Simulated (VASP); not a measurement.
Input of a VASP 6.6.1 run:

INCAR

```
SYSTEM = W
  PREC = Accurate
  ENCUT = 520
  EDIFF = 1E-7
  ISMEAR = 0
  SIGMA = 0.15
  LREAL = .False.
  LASPH = .True.
  NELM = 60
  ALGO = Fast
  ISIF = 2
  LWAVE = .False.
  LCHARG = .True.
  GGA = PS
  LELF = .True.
  LVHAR = .True.
  NBANDS = 13
```

KPOINTS

```
regular mesh
0
Gamma
  26 26 26
  0 0 0
```

File POSCAR:

```
W
1.0
   -1.6244955426      1.6244955426      1.5535224363
    1.6244955426     -1.6244955426      1.5535224363
    1.6244955426      1.6244955426     -1.5535224363
W
1
Direct
    0.0000000000      0.0000000000      0.0000000000
```

Potentials or basis: VASP PAW PBE potentials, release 64 (W_sv).

Command:

```sh
$ cat potpaw_PBE.64/W_sv/POTCAR > POTCAR
$ mpirun -np 1 vasp_std > vasp.out
```

**Question.** Predict the pressure.

**Answer.** -12.3 GPa.

**Question.** Estimate the band gap on the k mesh.

**Answer.** Zero (bands 7 and 8 overlap by 6.00 eV).

Stress tensor (GPa, compression positive):
```
-16.81   0.00   0.00
  0.00 -16.81   0.00
  0.00   0.00  -3.24
```

Caveat: the cell differs from its parent crystal (strain +0.030 along x and y, -0.015 along z); the stress differs along the axes, from -17 to -3 GPa; the PAW data sets were made with another functional, which shifts forces and pressure a little; spin-orbit coupling is left out, which moves the levels of the heavy elements.

Cost: a run of the PBEsol single point behind this needed 2.5 min on one MPI rank of Intel Xeon Platinum 8559C (Emerald Rapids). The host was shared, so the time is rough.
